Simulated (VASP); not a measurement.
# Sn8O16F (a cell with a defect) in VASP: single point with PBE0

Aim: the single point of Sn8O16F (a cell with a defect) with PBE0.

Everything below comes from runs of VASP 6.6.1. Logs are shortened: lines on timing, memory, paths and dates and some standing lists are left out, and cuts for length are marked.

**1. The cell of the first run**

The cell holds a defect, 25 atoms: a = 6.827 Å, b = 6.827 Å, c = 6.476 Å, α = 90.00°, β = 90.00°, γ = 90.00°.

**2. Single point, PBE0, collinear spin**

POSCAR reads:

```
Sn8O16F
1.0
    4.8274600300      4.8274600300      0.0000000000
   -4.8274600300      4.8274600300      0.0000000000
    0.0000000000      0.0000000000      6.4759066800
Sn O F
8 16 1
Direct
   -0.0026893700      0.5013362100      0.2405848700
    0.5034340400     -0.0114731200      0.2480068900
   -0.0032684600     -0.0033412900     -0.0027921000
    0.5004611100      0.4949309200     -0.0029165500
   -0.0046251400      0.5045715700      0.7367602700
    0.4936010900     -0.0097989000      0.7469117200
   -0.0050403300      0.0058674600      0.4960358600
    0.5001207100      0.4882462600      0.4998684600
   -0.0082740900      0.8082584600      0.2503564700
    0.5655893100      0.2915059500      0.2667827900
   -0.0366597400      0.1922491700      0.2459886300
    0.4929202800      0.6792116100      0.2490704100
    0.3043415600     -0.0389503500     -0.0016729200
    0.8058081300      0.4948009500     -0.0093668900
    0.1802310300      0.5766725900     -0.0244851800
    0.6886783000     -0.0113132800     -0.0067020900
   -0.0087717000      0.8130011000      0.7399171300
    0.4915075000      0.2994285700      0.7512544100
    0.0086760700      0.1973127900      0.7510240100
    0.5024919800      0.6834810100      0.7428458700
    0.3040645200      0.0067113500      0.4919450400
    0.8075365700      0.5072414800      0.4941098800
    0.1917766200      0.4860211000      0.4879576000
    0.6893844900     -0.0160929300      0.5034699100
    0.2790552600      0.3077668100      0.1088689700
```

INCAR.step1 reads:

```
SYSTEM = Sn8O16F
PREC = Accurate ; ENCUT = 520
EDIFF = 1E-5 ; ISMEAR = -1
SIGMA = 0.01 ; LREAL = .False.
LASPH = .True. ; NELM = 200
ALGO = Normal ; ISIF = 2
LWAVE = .True. ; LCHARG = .False.
ISPIN = 2 ; MAGMOM = 0 0 0 0 0 0 0 0 0 0.16 0 -0.01 0.07 0 0.61 0 0.03 0 0 0 0 0.01 0 0.01 0.26
LORBIT = 11 ; NUPDOWN = 1.0
GGA = PE ; NBANDS = 130
GGA_COMPAT = .False.
```

INCAR.step2 reads:

```
SYSTEM = Sn8O16F
PREC = Accurate ; ENCUT = 520
EDIFF = 1E-6 ; ISMEAR = -1
SIGMA = 0.01 ; LREAL = .False.
LASPH = .True. ; NELM = 200
ALGO = Normal ; ISIF = 2
LWAVE = .False. ; LCHARG = .False.
ISPIN = 2 ; MAGMOM = 0 0 0 0 0 0 0 0 0 0.16 0 -0.01 0.07 0 0.61 0 0.03 0 0 0 0 0.01 0 0.01 0.26
LORBIT = 11 ; NUPDOWN = 1.0
GGA = PE ; LHFCALC = .True.
AEXX = 0.25 ; PRECFOCK = Fast
ISTART = 1 ; NBANDS = 130
GGA_COMPAT = .False.
```

KPOINTS reads:

```
regular mesh
0
Gamma
  1 1 1
  0 0 0
```

Potentials or basis: VASP PAW PBE potentials, release 64 (Sn_d, O, F).

Run with:

```
> cat potpaw_PBE.64/Sn_d/POTCAR potpaw_PBE.64/O/POTCAR potpaw_PBE.64/F/POTCAR > POTCAR
> cp INCAR.step1 INCAR
> mpirun -np 1 vasp_gam > vasp.out
> cp INCAR.step2 INCAR
> mpirun -np 1 vasp_gam > vasp.out
```

OUTCAR:

```text
SYSTEM = Sn8O16F
   PREC = Accurate
   ENCUT = 520
   EDIFF = 1E-6
   ISMEAR = -1
   LREAL = .False.
   LASPH = .True.
   NELM = 200
   ISIF = 2
   ISPIN = 2
   LORBIT = 11
   NUPDOWN = 1.0
   GGA = PE
   LHFCALC = .True.
   AEXX = 0.25
   PRECFOCK = Fast
   ISTART = 1

 ion  position               nearest neighbor table
   1  0.997  0.501  0.241-  14 2.08  23 2.08  22 2.09   9 2.10  11 2.12  15 2.18  25 2.48   5 3.21
                             5 3.26   3 3.73   4 3.74
   2  0.503  0.989  0.248-  16 2.08  24 2.09  21 2.09  12 2.11  10 2.12  13 2.12  25 2.81   6 3.23
                             6 3.25   7 3.72   3 3.74   4 3.74
   3  0.997  0.997  0.997-   9 2.08  17 2.09  19 2.10  16 2.10  11 2.10  13 2.11   7 3.23   7 3.25
                             1 3.73   2 3.74
   4  0.500  0.495  0.997-  12 2.06  18 2.08  14 2.09  20 2.09  25 2.11  15 2.26  10 2.28   8 3.22
                             8 3.26   1 3.74   2 3.74   6 3.75
   5  0.995  0.505  0.737-  22 2.03  15 2.06  14 2.09  23 2.10  19 2.10  17 2.11   1 3.21   1 3.26
                             8 3.71   7 3.74
   6  0.494  0.990  0.747-  24 2.07  16 2.08  13 2.09  20 2.10  21 2.10  18 2.11   2 3.23   2 3.25
                             4 3.75   8 3.76
   7  0.995  0.006  0.496-  17 2.06  11 2.07   9 2.09  24 2.09  19 2.11  21 2.11   3 3.23   3 3.25
                             2 3.72   5 3.74
   8  0.500  0.488  0.500-  20 2.06  10 2.07  18 2.08  12 2.08  22 2.10  23 2.11   4 3.22   4 3.26
                             5 3.71   6 3.76
   9  0.992  0.808  0.250-   3 2.08   7 2.09   1 2.10
  10  0.566  0.292  0.267-   8 2.07   2 2.12   4 2.28
  11  0.963  0.192  0.246-   7 2.07   3 2.10   1 2.12
  12  0.493  0.679  0.249-   4 2.06   8 2.08   2 2.11
  13  0.304  0.961  0.998-   6 2.09   3 2.11   2 2.12
  14  0.806  0.495  0.991-   1 2.08   4 2.09   5 2.09
[... 9 lines left out ...]
  24  0.689  0.984  0.503-   6 2.07   2 2.09   7 2.09
  25  0.279  0.308  0.109-   4 2.11   1 2.48   2 2.81

  LATTYP: Found a simple tetragonal cell.
 ALAT       =     6.8270594462
 C/A-ratio  =     0.9485645659

  Lattice vectors:

 A1 = (   4.8274600300,   4.8274600300,   0.0000000000)
 A2 = (  -4.8274600300,   4.8274600300,   0.0000000000)
 A3 = (   0.0000000000,   0.0000000000,   6.4759066800)

Analysis of symmetry for initial positions (statically):
=====================================================================
 Subroutine PRICEL returns:
 Original cell was already a primitive cell.

 Routine SETGRP: Setting up the symmetry group for a
 simple tetragonal supercell.

 Subroutine GETGRP returns: Found  1 space group operations
 (whereof  1 operations were pure point group operations)
 out of a pool of 16 trial point group operations.

The static configuration has the point symmetry C_1 .

Analysis of symmetry for dynamics (positions and initial velocities):
=====================================================================
 Subroutine PRICEL returns:
 Original cell was already a primitive cell.

 Routine SETGRP: Setting up the symmetry group for a
 simple tetragonal supercell.

 Subroutine GETGRP returns: Found  1 space group operations
 (whereof  1 operations were pure point group operations)
 out of a pool of 16 trial point group operations.

The dynamic configuration has the point symmetry C_1 .

Analysis of structural, dynamic, and magnetic symmetry:
=====================================================================
 Subroutine PRICEL returns:
 Original cell was already a primitive cell.

 Routine SETGRP: Setting up the symmetry group for a
 simple tetragonal supercell.

 Subroutine GETGRP returns: Found  1 space group operations
 (whereof  1 operations were pure point group operations)
 out of a pool of 16 trial point group operations.

The overall configuration has the point symmetry C_1 .

 Subroutine INISYM returns: Found  1 space group operations
 (whereof  1 operations are pure point group operations),
 and found     1 'primitive' translations

----------------------------------------------------------------------------------------

                                     Primitive cell

  volume of cell :     301.8339

  direct lattice vectors                    reciprocal lattice vectors
[... 104 lines left out ...]
   LNONCOLLINEAR =      F non collinear calculations
   LSORBIT =      F    spin-orbit coupling
   LASPH  =      T    aspherical Exc in radial PAW
   ENCUT  =  520.0 eV  38.22 Ry    6.18 a.u.  12.69 12.69 12.04*2*pi/ulx,y,z
   NELM   =    200;   NELMIN=  2; NELMDL=  0     # of ELM steps
   EDIFF  = 0.1E-05   stopping-criterion for ELM
   LREAL  =      F    real-space projection
   EDIFFG = 0.1E-04   stopping-criterion for IOM
   NSW    =      0    number of steps for IOM
   IBRION =     -1    ionic relax: 0-MD 1-quasi-New 2-CG
   NFREE  =      0    steps in history (QN), initial steepest desc. (CG)
   ISIF   =      2    stress and relaxation
   ISYM   =      3    0-nonsym 1-usesym 2-fastsym
   POTIM  = 0.5000    time-step for ionic-motion
   TEBEG  =    0.0;   TEEND  =   0.0 temperature during run
   PSTRESS=    0.0 pullay stress
   NELECT =     215.0000    total number of electrons
   NUPDOWN=       1.0000    fix difference up-down
   EMIN   =  10.00;   EMAX   =-10.00  energy-range for DOS
   EFERMI =   0.00;   METHOD = LEGACY
   ISMEAR =    -1;   SIGMA  =   0.01  broadening in eV -4-tet -1-fermi 0-gaus
   EFERMI_NEDOS =   21; number of points for ismear=-14 and -15
   IALGO  =     38    algorithm
   IMIX   =      1    mixing-type and parameters
     AMIX     =   0.40;   BMIX     =  1.00
     AMIX_MAG =   1.60;   BMIX_MAG =  1.00
  volume/ion in A,a.u.               =      12.07        81.48
  Fermi-wavevector in a.u.,A,eV,Ry     =   1.462059  2.762892 29.084052  2.137618
  Thomas-Fermi vector in A             =   2.578317
   LORBIT       =     11    0 simple, 1 ext, 2 COOP (PROOUT), +10 PAW based schemes
   GGA     = PE    functional components
   LHFCALC =     T    Hartree Fock is set to
   PRECFOCK=fast      Normal, Fast or Accurate (Low or Medium for compatibility)
   ENCUT4O =  -1.0   cutoff for four orbital integrals eV
   NKREDX  =     1    reduce k-point grid by
   NKREDY  =     1    reduce k-point grid by
   NKREDZ  =     1    reduce k-point grid by
   AEXX    =    0.2500 exact exchange contribution
   HFSCREEN=    0.0000 screening length (either q_TF or 0.3 A-1)
   HFSCREENC=   0.0000 screening length for correlation (either q_TF or 0.3 A-1)
   ENCUTFOCK=  -1.0 apply spherical cutoff to Coloumb kernel
   IVDW    =     0    specifies the selected vdW correction
   LEPSILON=     F    determine dielectric tensor
   LRPA    =     F    only Hartree local field effects (RPA)
 spin polarized calculation
  energy-cutoff  :      520.00
  volume of cell :      301.83
 maximum number of plane-waves:      4061
 NGX is ok and might be reduce to    50

 number of electron     214.9999992 magnetization       1.0000001

 Free energy of the ion-electron system (eV)
  ---------------------------------------------------
  ext. energy  EPLUGINS =         0.00000000
  ---------------------------------------------------
  free energy    TOTEN  =      -204.06439274 eV

  energy without entropy =     -204.06439274  energy(sigma->0) =     -204.06439274

 E-fermi :   4.8020     XC(G=0):  -8.7461

 val. band max:        4.5209594459   @ k =   0.0000   0.0000   0.0000
 cond. band min:       6.8139788954   @ k =   0.0000   0.0000   0.0000
 fundamental gap:      2.2930194496
 Fermi energy:         4.2297276501

 spin component 1

 k-point     1 :       0.0000    0.0000    0.0000
  band No.  band energies     occupation
      1     -20.9034      1.00000
      2     -18.5269      1.00000
      3     -18.4553      1.00000
      4     -18.2926      1.00000
      5     -18.2158      1.00000
      6     -18.1985      1.00000
[... 111 lines left out ...]
    118      13.1643      0.00000
    119      13.9047      0.00000
 Fermi energy:         4.8019727223

 spin component 2

 k-point     1 :       0.0000    0.0000    0.0000
  band No.  band energies     occupation
      1     -20.3419      1.00000
      2     -18.4632      1.00000
      3     -18.4142      1.00000
      4     -18.2910      1.00000
      5     -18.2036      1.00000
      6     -18.1949      1.00000
[... 111 lines left out ...]
    118      13.1982      0.00000
    119      13.9478      0.00000
 [bands above 119 left out]

------------------------ aborting loop because EDIFF is reached ----------------------------------------

  FORCE on cell =-STRESS in cart. coord.  units (eV):
  Direction    XX          YY          ZZ          XY          YZ          ZX
  --------------------------------------------------------------------------------------
  -------------------------------------------------------------------------------------
  Total      -10.9007897    -12.2824375    -17.2176014      3.1601013      0.2060015      2.1776559
  in kB      -57.8629526    -65.1969371    -91.3934939     16.7742703      1.0934857     11.5593095
  external PRESSURE =     -71.4844612 kB  Pullay stress =       0.0000000 kB

 VOLUME and BASIS-vectors are now :
 -----------------------------------------------------------------------------
  energy-cutoff  :      520.00
  volume of cell :      301.83
      direct lattice vectors                 reciprocal lattice vectors
     4.827460030  4.827460030  0.000000000     0.103574136  0.103574136  0.000000000
    -4.827460030  4.827460030  0.000000000    -0.103574136  0.103574136  0.000000000
     0.000000000  0.000000000  6.475906680     0.000000000  0.000000000  0.154418532

 POSITION                                       TOTAL-FORCE (eV/Angst)
 -----------------------------------------------------------------------------------
      2.39430      7.23466      1.55801        -0.214278     -0.548655      0.555806
     -2.34177      7.20238      1.60607        -0.097615      0.358619      0.088925
      0.00035      9.62301      6.45783        -0.171017     -0.000724      0.094443
      0.02670      4.80522      6.45702         0.555357      0.256170      0.257501
      2.36933      7.24093      4.77119        -0.303222     -0.424644     -0.567206
     -2.39732      7.16300      4.83693         0.081901      0.080505     -0.056053
[... 17 lines left out ...]
     -1.42180      8.07775      3.26042        -0.056430     -0.075887      0.048986
     -0.13860      2.83286      0.70503        -0.935962      0.130035     -0.548584
 -----------------------------------------------------------------------------------
    total drift:                                0.005973      0.006395      0.008081

  FREE ENERGIE OF THE ION-ELECTRON SYSTEM (eV)
  ---------------------------------------------------
  free  energy   TOTEN  =      -204.0643927354 eV

  energy  without entropy=     -204.0643927354  energy(sigma->0) =     -204.06439274

 total charge

# of ion       s       p       d       tot
------------------------------------------
    1        0.801   1.034  10.314  12.148
    2        0.814   1.046  10.323  12.184
    3        0.808   1.055  10.323  12.187
    4        0.806   1.020  10.324  12.150
    5        0.819   1.105  10.349  12.273
    6        0.808   1.076  10.335  12.220
[... 17 lines left out ...]
   24        1.556   3.534   0.000   5.090
   25        1.767   4.329   0.000   6.096
--------------------------------------------------
tot         33.225  68.991  82.651 184.867

 magnetization (x)

# of ion       s       p       d       tot
------------------------------------------
    1       -0.007  -0.007  -0.001  -0.016
    2       -0.002  -0.003  -0.002  -0.006
    3       -0.001  -0.001  -0.000  -0.003
    4       -0.007  -0.006  -0.001  -0.014
    5       -0.004  -0.008  -0.000  -0.012
    6       -0.001  -0.001  -0.000  -0.002
[... 17 lines left out ...]
   24        0.000   0.007   0.000   0.008
   25        0.000   0.227   0.000   0.227
--------------------------------------------------
tot         -0.016   0.929  -0.005   0.908
```

Wall time 17 min (1 thread of Intel Xeon 8259CL, shared host); peak memory 0.52 GiB.

What came out:

* Free energy: -204.0644 eV
* Pressure: -7.1 GPa
* Largest force: 1.093 eV/Å
* Net moment: 1.00 μB per cell
* Site moments: Sn -0.02, -0.01, -0.00, +0.00 (each value once); O -0.00, +0.16, -0.01, +0.05, +0.00, +0.49, +0.03, +0.01 (each value once); F +0.23 μB
* Valence electrons inside the program's atomic spheres: Sn 12.15, 12.18, 12.19, 12.27, 12.22, 12.23, 12.25 (each value once); O 5.09, 5.03, 5.07, 5.08, 5.06, 4.96, 5.10 (each value once); F 6.10

Forces in eV/Å, atoms in the order of the input:
```
Sn  -0.214 -0.549  0.556
Sn  -0.098  0.359  0.089
Sn  -0.171 -0.001  0.094
Sn   0.555  0.256  0.258
Sn  -0.303 -0.425 -0.567
Sn   0.082  0.081 -0.056
Sn  -0.107 -0.067 -0.096
Sn   0.353 -0.011 -0.321
O    0.094  0.012 -0.118
O   -0.288 -0.057  0.040
O    0.399  0.135  0.019
O    0.033 -0.044 -0.118
O   -0.116  0.102 -0.043
O    0.212  0.341 -0.041
O    0.562 -0.122  0.201
O   -0.057 -0.084 -0.028
O    0.095  0.103  0.157
O   -0.109  0.087  0.099
O   -0.026 -0.038  0.035
O    0.053 -0.196  0.078
O    0.079 -0.091  0.050
O    0.152  0.166  0.164
O   -0.187 -0.012  0.047
O   -0.056 -0.076  0.049
F   -0.936  0.130 -0.549
```

Caveat: the k points lie up to 0.97 Å⁻¹ apart, too coarse for converged energies, forces and pressures; the PAW data sets were made with another functional, which shifts forces and pressure a little; spin-orbit coupling is left out, which moves the levels of the heavy elements; the total moment is fixed, so each spin has its own Fermi level and the state may be an excited one.
